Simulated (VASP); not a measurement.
# RaF2 (Fm-3m) in VASP: a series of runs

RaF2 is run at these levels: PBE, PBEsol; tasks: single point.

Program: VASP 6.6.1. These are calculated values, not measurements. Logs are shortened: lines on timing, memory, paths and dates and some standing lists are left out, and cuts for length are marked.

## 1. The cell of the first run

The structure is cubic, space group Fm-3m (No. 225). The conventional cell has a = 6.442 Å, b = 6.442 Å, c = 6.442 Å, α = 90.00°, β = 90.00°, γ = 90.00°. Within 3.7 Å of Ra (site symmetry m-3m) lie 8 F at 2.79 Å. F (site symmetry -43m) has 4 Ra at 2.79 Å and 6 F at 3.22 Å within 3.7 Å.

## 2. Single point, PBE

Contents of INCAR:

```
ALGO = Normal
EDIFF = 1E-6
ENCUT = 520
GGA = PE
ISIF = 2
ISMEAR = 0
LASPH = T
LCHARG = T
LELF = T
LREAL = F
LVHAR = T
LWAVE = F
NBANDS = 19
NELM = 100
PREC = Accurate
SIGMA = 0.05
```

Contents of KPOINTS:

```
k-points
0
Gamma
  10 10 10
```

Contents of POSCAR:

```
RaF2
1.0
    0.0000000000      3.2210957254      3.2210957254
    3.2210957254      0.0000000000      3.2210957254
    3.2210957254      3.2210957254      0.0000000000
Ra F
1 2
Direct
    0.0000000000      0.0000000000      0.0000000000
    0.2500000000      0.2500000000      0.2500000000
    0.7500000000      0.7500000000      0.7500000000
```

Potentials or basis: VASP PAW PBE potentials, release 64 (Ra_sv, F).

Launch:

```console
> cat potpaw_PBE.64/Ra_sv/POTCAR potpaw_PBE.64/F/POTCAR > POTCAR
> mpirun -np 1 vasp_std > vasp.out
```

OUTCAR:

```text
EDIFF = 1E-6
   ENCUT = 520
   GGA = PE
   ISIF = 2
   ISMEAR = 0
   LASPH = T
   LREAL = F
   NELM = 100
   PREC = Accurate

 ion  position               nearest neighbor table
   1  0.000  0.000  0.000-   3 2.79   3 2.79   3 2.79   2 2.79   3 2.79   2 2.79   2 2.79   2 2.79

   2  0.250  0.250  0.250-   1 2.79   1 2.79   1 2.79   1 2.79
   3  0.750  0.750  0.750-   1 2.79   1 2.79   1 2.79   1 2.79

  LATTYP: Found a face centered cubic cell.
 ALAT       =     6.4421914508

  Lattice vectors:

 A1 = (   0.0000000000,   3.2210957254,   3.2210957254)
 A2 = (   3.2210957254,   0.0000000000,   3.2210957254)
 A3 = (   3.2210957254,   3.2210957254,   0.0000000000)

Analysis of symmetry for initial positions (statically):
=====================================================================
 Subroutine PRICEL returns:
 Original cell was already a primitive cell.

 Routine SETGRP: Setting up the symmetry group for a
 face centered cubic supercell.

 Subroutine GETGRP returns: Found 48 space group operations
 (whereof 48 operations were pure point group operations)
 out of a pool of 48 trial point group operations.

The static configuration has the point symmetry O_h .

Analysis of symmetry for dynamics (positions and initial velocities):
=====================================================================
 Subroutine PRICEL returns:
 Original cell was already a primitive cell.

 Routine SETGRP: Setting up the symmetry group for a
 face centered cubic supercell.

 Subroutine GETGRP returns: Found 48 space group operations
 (whereof 48 operations were pure point group operations)
 out of a pool of 48 trial point group operations.

The dynamic configuration has the point symmetry O_h .

 Subroutine INISYM returns: Found 48 space group operations
 (whereof 48 operations are pure point group operations),
 and found     1 'primitive' translations

----------------------------------------------------------------------------------------

                                     Primitive cell

  volume of cell :      66.8407

  direct lattice vectors                    reciprocal lattice vectors
     0.000000000  3.221095725  3.221095725    -0.155226681  0.155226681  0.155226681
     3.221095725  0.000000000  3.221095725     0.155226681 -0.155226681  0.155226681
     3.221095725  3.221095725  0.000000000     0.155226681  0.155226681 -0.155226681

  length of vectors
     4.555317261  4.555317261  4.555317261     0.268860499  0.268860499  0.268860499

  position of ions in fractional coordinates (direct lattice)
     0.000000000  0.000000000  0.000000000
     0.250000000  0.250000000  0.250000000
     0.750000000  0.750000000  0.750000000

  ion indices of the primitive-cell ions
   primitive index   ion index
                 1           1
                 2           2
                 3           3

----------------------------------------------------------------------------------------

 KPOINTS: k-points

Automatic generation of k-mesh.
 Grid dimensions read from file:
 generate k-points for:   10   10   10

 Generating k-lattice:

  Cartesian coordinates                     Fractional coordinates (reciprocal lattice)
    -0.015522668  0.015522668  0.015522668     0.100000000  0.000000000  0.000000000
     0.015522668 -0.015522668  0.015522668     0.000000000  0.100000000  0.000000000
     0.015522668  0.015522668 -0.015522668     0.000000000  0.000000000  0.100000000

  Length of vectors
     0.026886050  0.026886050  0.026886050

  Shift w.r.t. Gamma in fractional coordinates (k-lattice)
     0.000000000  0.000000000  0.000000000

 Subroutine IBZKPT returns following result:
 ===========================================

 Found     47 irreducible k-points:

 Following reciprocal coordinates:
            Coordinates               Weight
  0.000000  0.000000  0.000000      1.000000
  0.100000  0.000000  0.000000      8.000000
  0.200000  0.000000  0.000000      8.000000
  0.300000  0.000000  0.000000      8.000000
  0.400000  0.000000  0.000000      8.000000
  0.500000  0.000000  0.000000      4.000000
[... 16 lines left out ...]
  0.300000  0.300000  0.000000      6.000000
  0.400000  0.300000  0.000000     24.000000
 [... further k-points ...]
   k-points           NKPTS =     47   k-points in BZ     NKDIM =     47   number of bands    NBANDS=     19
   number of dos      NEDOS =    301   number of ions     NIONS =      3
   total plane-waves  NPLWV =  46656
   dimension x,y,z NGX =    36 NGY =   36 NGZ =   36
   dimension x,y,z NGXF=    72 NGYF=   72 NGZF=   72
   ions per type =               1   2
   NGX,Y,Z   is equivalent  to a cutoff of  13.14, 13.14, 13.14 a.u.
   NGXF,Y,Z  is equivalent  to a cutoff of  26.28, 26.28, 26.28 a.u.
 SYSTEM =  unknown system
   PREC   = accura    normal or accurate (medium, high low for compatibility)
   ISTART =      0    job   : 0-new  1-cont  2-samecut
   ICHARG =      2    charge: 1-file 2-atom 10-const
   ISPIN  =      1    spin polarized calculation?
   LNONCOLLINEAR =      F non collinear calculations
   LSORBIT =      F    spin-orbit coupling
   LASPH  =      T    aspherical Exc in radial PAW
   ENCUT  =  520.0 eV  38.22 Ry    6.18 a.u.   8.47  8.47  8.47*2*pi/ulx,y,z
   NELM   =    100;   NELMIN=  2; NELMDL= -5     # of ELM steps
   EDIFF  = 0.1E-05   stopping-criterion for ELM
   LREAL  =      F    real-space projection
   EDIFFG = 0.1E-04   stopping-criterion for IOM
   NSW    =      0    number of steps for IOM
   IBRION =     -1    ionic relax: 0-MD 1-quasi-New 2-CG
   NFREE  =      0    steps in history (QN), initial steepest desc. (CG)
   ISIF   =      2    stress and relaxation
   ISYM   =      2    0-nonsym 1-usesym 2-fastsym
   POTIM  = 0.5000    time-step for ionic-motion
   TEBEG  =    0.0;   TEEND  =   0.0 temperature during run
   PSTRESS=    0.0 pullay stress
   NELECT =      24.0000    total number of electrons
   NUPDOWN=      -1.0000    fix difference up-down
   EMIN   =  10.00;   EMAX   =-10.00  energy-range for DOS
[... 5 lines left out ...]
     AMIX     =   0.40;   BMIX     =  1.00
     AMIX_MAG =   1.60;   BMIX_MAG =  1.00
  volume/ion in A,a.u.               =      22.28       150.35
  Fermi-wavevector in a.u.,A,eV,Ry     =   1.163585  2.198858 18.421351  1.353931
  Thomas-Fermi vector in A             =   2.300133
[... 16 lines left out ...]

 Free energy of the ion-electron system (eV)
  ---------------------------------------------------
  ext. energy  EPLUGINS =         0.00000000
  ---------------------------------------------------
  free energy    TOTEN  =       -16.33817431 eV

  energy without entropy =      -16.33817431  energy(sigma->0) =      -16.33817431

 E-fermi :  -0.8615     XC(G=0):  -8.6010

 val. band max:       -1.1696994336   @ k =  -0.2000   0.3000   0.1000
 cond. band min:       4.7698459971   @ k =   0.0000   0.0000   0.0000
 fundamental gap:      5.9395454307
 Fermi energy:        -0.8615392401

 k-point     1 :       0.0000    0.0000    0.0000
  band No.  band energies     occupation
      1     -26.0865      2.00000
      2     -20.1683      2.00000
      3     -20.0953      2.00000
      4      -7.6500      2.00000
      5      -7.6500      2.00000
      6      -7.6500      2.00000
[... 11 lines left out ...]
     18      10.4877      0.00000
     19      11.6532      0.00000

 k-point     2 :       0.1000    0.0000    0.0000
  band No.  band energies     occupation
      1     -26.0786      2.00000
      2     -20.1790      2.00000
      3     -20.1019      2.00000
      4      -7.6819      2.00000
      5      -7.6694      2.00000
      6      -7.6694      2.00000
[... 11 lines left out ...]
     18      10.5058      0.00000
     19      11.4208      0.00000

 k-point     3 :       0.2000    0.0000    0.0000
  band No.  band energies     occupation
      1     -26.0576      2.00000
      2     -20.2049      2.00000
      3     -20.1207      2.00000
      4      -7.7604      2.00000
      5      -7.7190      2.00000
      6      -7.7190      2.00000
[... 11 lines left out ...]
     18      10.5729      0.00000
     19      10.9636      0.00000

 k-point     4 :       0.3000    0.0000    0.0000
  band No.  band energies     occupation
      1     -26.0314      2.00000
      2     -20.2350      2.00000
      3     -20.1473      2.00000
      4      -7.8489      2.00000
      5      -7.7780      2.00000
      6      -7.7780      2.00000
[... 11 lines left out ...]
     18      10.7112      0.00000
     19      10.8584      0.00000

 k-point     5 :       0.4000    0.0000    0.0000
  band No.  band energies     occupation
      1     -26.0099      2.00000
      2     -20.2580      2.00000
      3     -20.1698      2.00000
      4      -7.9148      2.00000
      5      -7.8239      2.00000
      6      -7.8239      2.00000
[... 11 lines left out ...]
     18      10.9238      0.00000
     19      11.4235      0.00000

 k-point     6 :       0.5000    0.0000    0.0000
  band No.  band energies     occupation
      1     -26.0016      2.00000
      2     -20.2665      2.00000
      3     -20.1790      2.00000
      4      -7.9387      2.00000
      5      -7.8411      2.00000
      6      -7.8411      2.00000
[... 11 lines left out ...]
     18      11.0770      0.00000
     19      11.9175      0.00000

 k-point     7 :       0.1000    0.1000    0.0000
  band No.  band energies     occupation
      1     -26.0759      2.00000
      2     -20.1828      2.00000
      3     -20.1039      2.00000
      4      -7.6994      2.00000
      5      -7.6994      2.00000
      6      -7.6452      2.00000
[... 11 lines left out ...]
     18      10.5452      0.00000
     19      11.6901      0.00000

 k-point     8 :       0.2000    0.1000    0.0000
  band No.  band energies     occupation
      1     -26.0593      2.00000
      2     -20.2039      2.00000
      3     -20.1182      2.00000
      4      -7.7660      2.00000
      5      -7.7567      2.00000
      6      -7.6621      2.00000
[... 256 lines left out ...]
 k-point    20 :      -0.4000    0.2000    0.0000
  band No.  band energies     occupation
      1     -25.9901      2.00000
      2     -20.2582      2.00000
      3     -20.2115      2.00000
      4      -7.9774      2.00000
      5      -7.9067      2.00000
      6      -7.8282      2.00000
[... 11 lines left out ...]
     18      11.0838      0.00000
     19      11.5892      0.00000

 k-point    21 :      -0.3000    0.2000    0.0000
  band No.  band energies     occupation
      1     -26.0018      2.00000
      2     -20.2504      2.00000
      3     -20.1945      2.00000
      4      -7.9251      2.00000
      5      -7.8611      2.00000
      6      -7.8441      2.00000
[... 11 lines left out ...]
     18      11.2398      0.00000
     19      11.4547      0.00000

 k-point    22 :      -0.2000    0.2000    0.0000
  band No.  band energies     occupation
      1     -26.0222      2.00000
      2     -20.2385      2.00000
      3     -20.1627      2.00000
      4      -7.8552      2.00000
      5      -7.8486      2.00000
      6      -7.7749      2.00000
[... 11 lines left out ...]
     18      11.0577      0.00000
     19      11.2888      0.00000

 k-point    23 :       0.3000    0.3000    0.0000
  band No.  band energies     occupation
      1     -26.0129      2.00000
      2     -20.2671      2.00000
      3     -20.1530      2.00000
      4      -7.9661      2.00000
      5      -7.9661      2.00000
      6      -7.6080      2.00000
[... 11 lines left out ...]
     18      10.9630      0.00000
     19      11.8055      0.00000

 k-point    24 :       0.4000    0.3000    0.0000
  band No.  band energies     occupation
      1     -25.9958      2.00000
      2     -20.2850      2.00000
      3     -20.1712      2.00000
      4      -8.0237      2.00000
      5      -8.0166      2.00000
      6      -7.6217      2.00000
[... 11 lines left out ...]
     18      11.2214      0.00000
     19      11.6909      0.00000

 [... further k-points ...]

------------------------ aborting loop because EDIFF is reached ----------------------------------------

  FORCE on cell =-STRESS in cart. coord.  units (eV):
  Direction    XX          YY          ZZ          XY          YZ          ZX
  --------------------------------------------------------------------------------------
  -------------------------------------------------------------------------------------
  Total       -0.0344555     -0.0344555     -0.0344555     -0.0000000     -0.0000000      0.0000000
  in kB       -0.8259012     -0.8259012     -0.8259012     -0.0000000     -0.0000000      0.0000000
  external PRESSURE =      -0.8259012 kB  Pullay stress =       0.0000000 kB

 VOLUME and BASIS-vectors are now :
 -----------------------------------------------------------------------------
  energy-cutoff  :      520.00
  volume of cell :       66.84
      direct lattice vectors                 reciprocal lattice vectors
     0.000000000  3.221095725  3.221095725    -0.155226681  0.155226681  0.155226681
     3.221095725  0.000000000  3.221095725     0.155226681 -0.155226681  0.155226681
     3.221095725  3.221095725  0.000000000     0.155226681  0.155226681 -0.155226681

 POSITION                                       TOTAL-FORCE (eV/Angst)
 -----------------------------------------------------------------------------------
      0.00000      0.00000      0.00000        -0.000000     -0.000000     -0.000000
      1.61055      1.61055      1.61055        -0.000000     -0.000000      0.000000
      4.83164      4.83164      4.83164         0.000000      0.000000     -0.000000
 -----------------------------------------------------------------------------------
    total drift:                                0.000000      0.000000      0.000000

  FREE ENERGIE OF THE ION-ELECTRON SYSTEM (eV)
  ---------------------------------------------------
  free  energy   TOTEN  =       -16.3381743109 eV

  energy  without entropy=      -16.3381743109  energy(sigma->0) =      -16.33817431
```

Wall time 2.2 min (1 thread of AMD EPYC 7R13 (Zen 3), shared host); peak memory 0.22 GiB.

What came out:

```yaml
Free_energy: -16.3382 eV
Pressure: -0.1 GPa
Band_gap_on_the_k_mesh: 5.94 eV (least direct gap 6.07 eV)
```

Levels at points of the mesh, in eV from the valence-band top:
```tsv
k point	band 8	band 9	band 10	band 11	band 12	band 13	band 14	band 15	band 16	band 17
(0.00, 0.00, 0.00)	-1.33	-1.33	-0.13	-0.13	-0.13	5.94	9.68	9.68	11.66	11.66
(0.50, 0.00, 0.00)	-0.98	-0.72	-0.27	-0.12	-0.12	8.80	9.19	9.47	9.47	12.25
(0.50, 0.50, 0.00)	-0.38	-0.38	-0.25	-0.15	-0.15	7.22	9.21	11.43	12.55	12.55
```

Caveat: spin-orbit coupling is left out, which moves the levels of the heavy elements.

## 3. Single point, PBE

This run uses another cell than the first one, of 23.24 Å³/atom.

Contents of INCAR:

```
ALGO = Normal ; EDIFF = 1E-6
ENCUT = 520 ; GGA = PE
ISIF = 2 ; ISMEAR = 0
LASPH = True ; LCHARG = False
LREAL = False ; LWAVE = False
NBANDS = 19 ; NELM = 100
PREC = Accurate ; SIGMA = 0.05
```

KPOINTS is that of step 2.

Contents of POSCAR:

```
RaF2
1.0
    0.0000000000      3.2667386050      3.2667386050
    3.2667386050      0.0000000000      3.2667386050
    3.2667386050      3.2667386050      0.0000000000
Ra F
1 2
Direct
    0.0000000000      0.0000000000      0.0000000000
    0.2500000000      0.2500000000      0.2500000000
    0.7500000000      0.7500000000      0.7500000000
```

Potentials or basis: VASP PAW PBE potentials, release 64 (Ra_sv, F).

Launch:

```console
> cat potpaw_PBE.64/Ra_sv/POTCAR potpaw_PBE.64/F/POTCAR > POTCAR
> mpirun -np 1 vasp_std > vasp.out
```

Wall time 68 s (1 thread of AMD EPYC 7R13 (Zen 3), shared host); peak memory 0.22 GiB.

Results (log left out):

```yaml
Free_energy: -16.3226 eV
Pressure: -2.0 GPa
Band_gap_on_the_k_mesh: 5.78 eV (least direct gap 5.88 eV)
```

Levels at points of the mesh, in eV from the valence-band top:
| k point | band 10 | band 11 | band 12 | band 13 | band 14 | band 15 |
| --- | --- | --- | --- | --- | --- | --- |
| (0.00, 0.00, 0.00) | -0.10 | -0.10 | -0.10 | 5.78 | 9.52 | 9.52 |
| (0.50, 0.00, 0.00) | -0.27 | -0.12 | -0.12 | 8.55 | 9.06 | 9.30 |
| (0.50, 0.50, 0.00) | -0.19 | -0.18 | -0.18 | 7.15 | 9.01 | 11.15 |

Caveat: spin-orbit coupling is left out, which moves the levels of the heavy elements. A k mesh can miss the band edges.

## 4. Single point, PBE (21.05 Å³/atom)

This run uses another cell than the first one, of 21.05 Å³/atom.

Contents of INCAR:

```
PREC = Accurate
ENCUT = 520
EDIFF = 1E-7
ISMEAR = 0
SIGMA = 0.05
LREAL = False
LASPH = True
NELM = 100
ALGO = Normal
ISIF = 2
LWAVE = False
LCHARG = False
GGA = PE
NBANDS = 19
```

Contents of KPOINTS:

```
regular mesh
0
Gamma
  10 10 10
```

Contents of POSCAR:

```
RaF2
1.0
    0.0000000000      3.1609253128      3.1609253128
    3.1609253128      0.0000000000      3.1609253128
    3.1609253128      3.1609253128      0.0000000000
Ra F
1 2
Direct
    0.0000000000      0.0000000000      0.0000000000
    0.2500000000      0.2500000000      0.2500000000
    0.7500000000      0.7500000000      0.7500000000
```

Launch:

```console
> cat potpaw_PBE.64/Ra_sv/POTCAR potpaw_PBE.64/F/POTCAR > POTCAR
> mpirun -np 1 vasp_std > vasp.out
```

It took 72 s on 1 thread of AMD EPYC 7R13 (Zen 3), shared host; peak memory 0.22 GiB.

It converged, with:

* Free energy: -16.3003 eV
* Pressure: 3.1 GPa
* Band gap on the k mesh: 6.14 eV (least direct gap 6.32 eV)

Levels at points of the mesh, in eV from the valence-band top:
```tsv
k point	band 10	band 11	band 12	band 13	band 14	band 15
(0.00, 0.00, 0.00)	-0.18	-0.18	-0.18	6.14	9.89	9.89
(0.50, 0.00, 0.00)	-0.28	-0.12	-0.12	9.13	9.35	9.68
(0.50, 0.50, 0.00)	-0.34	-0.11	-0.11	7.30	9.48	11.79
```

Caveat: the cell stands under pressure; spin-orbit coupling is left out, which moves the levels of the heavy elements. A k mesh can miss the band edges.

## 5. Single point, PBEsol

Contents of INCAR:

```
PREC     = Accurate       # precision mode
ENCUT    = 520            # plane-wave cutoff, eV
EDIFF    = 1E-6           # SCF threshold, eV
ISMEAR   = 0              # smearing method
SIGMA    = 0.05           # smearing width, eV
LREAL    = F              # projectors in reciprocal space
LASPH    = T              # aspherical terms in the spheres
NELM     = 100            # most SCF steps
ALGO     = Normal         # electronic algorithm
ISIF     = 2              # what is computed and relaxed
LWAVE    = F              # write WAVECAR
LCHARG   = F              # write CHGCAR
GGA      = PS             # functional
NBANDS   = 19             # bands
```

KPOINTS is that of step 4.

Contents of POSCAR:

```
RaF2
1.0
    0.0000000000      3.2210957254      3.2210957254
    3.2210957254      0.0000000000      3.2210957254
    3.2210957254      3.2210957254      0.0000000000
Ra F
1 2
Direct
    0.0000000000      0.0000000000      0.0000000000
    0.2500000000      0.2500000000      0.2500000000
    0.7500000000      0.7500000000      0.7500000000
```

Launch:

```console
> cat potpaw_PBE.64/Ra_sv/POTCAR potpaw_PBE.64/F/POTCAR > POTCAR
> mpirun -np 1 vasp_std > vasp.out
```

Run time: 95 s. Hardware: 1 thread of AMD EPYC 7R13 (Zen 3), shared host; peak memory 0.22 GiB.

It converged, with:

* Free energy: -16.8335 eV
* Pressure: -2.7 GPa
* Band gap on the k mesh: 5.83 eV (least direct gap 5.95 eV)

Levels at points of the mesh, in eV from the valence-band top:
```csv
k point,band 10,band 11,band 12,band 13,band 14,band 15
"(0.00, 0.00, 0.00)",-0.13,-0.13,-0.13,5.83,9.59,9.59
"(0.50, 0.00, 0.00)",-0.28,-0.12,-0.12,8.69,9.13,9.40
"(0.50, 0.50, 0.00)",-0.25,-0.16,-0.16,7.16,9.09,11.39
```

Caveat: the PAW data sets were made with another functional, which shifts forces and pressure a little; spin-orbit coupling is left out, which moves the levels of the heavy elements.

## 6. The runs side by side

| level | cell | gap on the mesh (eV) | pressure (GPa) |
| --- | --- | --- | --- |
| PBE | a = 4.555 Å, angles 60.0°, 3 atoms | 5.94 | -0.1 |
| PBE | a = 4.620 Å, angles 60.0°, 3 atoms | 5.78 | -2.0 |
| PBE | a = 4.470 Å, angles 60.0°, 3 atoms | 6.14 | 3.1 |
| PBEsol | a = 4.555 Å, angles 60.0°, 3 atoms | 5.83 | -2.7 |

Alike in all rows: task single point; potentials or basis VASP PAW PBE potentials, release 64 (Ra_sv, F); no spin polarisation; k mesh 10 × 10 × 10; cutoff (eV) 520; smearing gaussian 0.05 eV.

Caveats: spin-orbit coupling is left out, which moves the levels of the heavy elements; the cell stands under pressure (at least some runs); the PAW data sets were made with another functional, which shifts forces and pressure a little (at least some runs).

Absolute energies hang on the potentials; compare differences alone.
